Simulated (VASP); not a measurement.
Here is a VASP 6.6.1 calculation.

File INCAR:

```
ALGO = Normal ; EDIFF = 1E-7
ENCUT = 520 ; GGA = PS
ISIF = 2 ; ISMEAR = -1
LASPH = T ; LCHARG = F
LREAL = F ; LWAVE = F
NBANDS = 16 ; NELM = 80
PREC = Accurate ; SIGMA = 0.1
```

File KPOINTS:

```
k-points
0
Gamma
  9 9 5
```

Contents of POSCAR:

```
K
1.0
    4.5920270075      0.0000000000      0.0000000000
   -2.2960135037      3.9768120434      0.0000000000
    0.0000000000      0.0000000000      7.4987801032
K
2
Direct
    0.3333333333      0.6666666667      0.2500000000
    0.6666666667      0.3333333333      0.7500000000
```

Potentials or basis: VASP PAW PBE potentials, release 64 (K_sv).

Command:

```sh
$ cat potpaw_PBE.64/K_sv/POTCAR > POTCAR
$ mpirun -np 1 vasp_std > vasp.out
```

(1) Estimate the pressure.

(2) What does it give for the band gap on the k mesh?

## Answers

(1) 0.1 GPa.

(2) zero (bands 9 and 10 overlap by 2.26 eV).

Caveat: the PAW data sets were made with another functional, which shifts forces and pressure a little.

Cost: the PBEsol single point behind this (2 atoms in its input) took 53 s on one MPI rank of Intel Xeon Platinum 8488C (Sapphire Rapids). The host was shared, so the time is rough.
